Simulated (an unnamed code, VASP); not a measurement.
## Ti3Al: VASP beside the unnamed code

```
CELL_PARAMETERS angstrom
2.86070 0.00000 0.00000
-1.43035 2.47744 0.00000
0.00000 0.00000 9.05073
ATOMIC_POSITIONS crystal
Ti 0.66667 0.33333 0.00000
Ti 0.33333 0.66667 0.75152
Ti 0.33333 0.66667 0.24848
Al 0.66667 0.33333 0.50000
```

Alike in both runs: functional LDA; k mesh 18 × 18 × 6; occupations gaussian, width 0.1 eV; no spin polarisation.

The unnamed code relaxed the structure, and its values are those at the end. VASP's run is a single point on that final structure, the one shown.

|  | VASP | unnamed code |
| --- | --- | --- |
| version | VASP 6.6.1 | unnamed code |
| potentials or method | VASP PAW LDA potentials, release 64 (Ti_sv, Al) | scalar-relativistic, plane waves, PAW |
| plane-wave cutoff (eV) | 520 | 420 |
| valence electrons in the cell | 39 | 39 |

The unnamed code gave:

- gap on the k mesh at the Fermi level (eV): none
- pressure (GPa): 0.0
- rms of the force components (eV/Å): 0.000

Question: Estimate VASP's values.

Answer: gap on the k mesh at the Fermi level (eV): none; pressure (GPa): 0.0; rms of the force components (eV/Å): 0.004.

The unnamed code warns that its potentials were made for another functional, while VASP's fit it. LDA's correlation is that of Perdew and Zunger in VASP and of Perdew and Wang (1992) in the unnamed code. A gap of «none» marks a metal or a gap that the smearing closes.

How long it took:

|  | VASP | unnamed code |
| --- | --- | --- |
| wall time | not given | 65 s |
| run on | 1 core | 2 threads |
| processor | AMD EPYC 9R45 (Zen 5) | Intel Xeon Platinum 8259CL (Skylake/Cascade Lake) |
| launch command | `mpirun -np 1 vasp_std > vasp.out` | `dft run input.yaml --threads 2 --pin off --max-ram 5120MiB --backend cpu --events-out ev --progress --plain --runs-dir out` |

Each run was timed once on a shared host, so it is rough. The unnamed code's time covers its whole relaxation, of 6 steps. The unnamed code was a development build. These times show the scale of the cost.
